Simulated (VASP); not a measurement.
InSb: relaxation of cell and atoms with PBE

InSb:

```
In Sb
1.0
     3.04146    0.00000    0.00000
     0.00000    6.14685    0.00000
     0.00000    0.00000    3.13942
In Sb
1 1
Direct
  0.00000 0.00000 0.99752
  0.00000 0.50000 0.25248
```

```
Program                : VASP 6.6.1
Task                   : relaxation of cell and atoms
Functional             : PBE
Potentials or basis    : VASP PAW PBE potentials, release 64 (In_d, Sb)
Cutoff                 : 600 eV
k mesh                 : 14 × 8 × 14
Occupations            : gaussian, width 0.1 eV
Spin                   : no spin polarisation
Dipole correction      : no
Further INCAR settings : ALGO = Normal; EDIFF = 1e-07; IBRION = 2; EDIFFG = -0.005; NSW = 100; ISIF = 3
```

```yaml
Relaxed_volume: 29.43 Å³/atom
Relaxed_cell: a = 3.055 Å, b = 6.122 Å, c = 3.147 Å, α = 90.00°, β = 90.00°, γ = 90.00°
Space_group_after_relaxing_to_0.05_Å: Pmm2 (No. 25)
Energy_gained_by_relaxing: 0.3 meV/atom
Ionic_steps: 6
Pressure_after_relaxing: 0.0 GPa
Largest_force_after_relaxing: 0.005 eV/Å
Band_gap_on_the_k_mesh: zero (band 9 reaches 10.43 eV, above the bottom of band 10 at 5.07 eV)
```

Forces on the atoms (eV/Å):
```
In   0.000  0.000  0.005
Sb   0.000  0.000 -0.005
```

Step by step:
| step | energy change (eV) | largest force (eV/Å) | pressure (GPa) | volume (Å³) |
| --- | --- | --- | --- | --- |
| 1 | 0.0000 | 0.0097 | 0.18 | 58.69 |
| 2 | -0.0005 | 0.0076 | -0.06 | 58.97 |
| 3 | -0.0005 | 0.0073 | -0.09 | 59.01 |
| 4 | -0.0006 | 0.0055 | -0.02 | 58.90 |
| 5 | -0.0006 | 0.0049 | -0.01 | 58.87 |
| 6 | -0.0006 | 0.0047 | 0.00 | 58.86 |

Final structure:
```yaml
crystal:
  lattice:
    - [3.05536, 0.00000, 0.00000]
    - [0.00000, 6.12168, 0.00000]
    - [0.00000, 0.00000, 3.14680]
  atoms:
    - { symbol: In, position: [0.00000, 0.00000, 0.99789] }
    - { symbol: Sb, position: [0.00000, 0.50000, 0.25211] }
```

Levels at points of the mesh, in eV from the Fermi level:
```tsv
k point	band 6	band 7	band 8	band 9	band 10	band 11	band 12	band 13
(0.00, 0.00, 0.00)	-11.49	-6.69	-4.45	3.77	4.49	5.41	6.64	8.21
(0.50, 0.00, 0.00)	-8.73	-4.96	-3.06	-2.05	-1.45	3.07	5.97	8.13
(0.00, 0.50, 0.00)	-11.34	-8.00	-0.75	0.39	3.77	4.67	7.40	7.66
(0.50, 0.50, 0.00)	-8.66	-4.68	-4.64	-2.31	1.94	3.34	5.97	5.97
(0.00, 0.00, 0.50)	-9.05	-5.29	-3.06	-1.93	-1.60	1.86	6.50	9.07
(0.50, 0.00, 0.50)	-6.14	-2.93	-2.82	0.36	0.47	0.67	1.15	3.34
(0.00, 0.50, 0.50)	-8.95	-4.78	-4.77	-2.79	1.71	3.23	6.03	6.44
(0.50, 0.50, 0.50)	-6.06	-2.80	-2.59	-1.47	0.15	0.25	3.03	4.32
```

It took 11 min on 1 thread of Intel Xeon 6975P-C, with other jobs on the host, peak memory 0.47 GiB.

Caveat: spin-orbit coupling is left out, which moves the levels of the heavy elements.
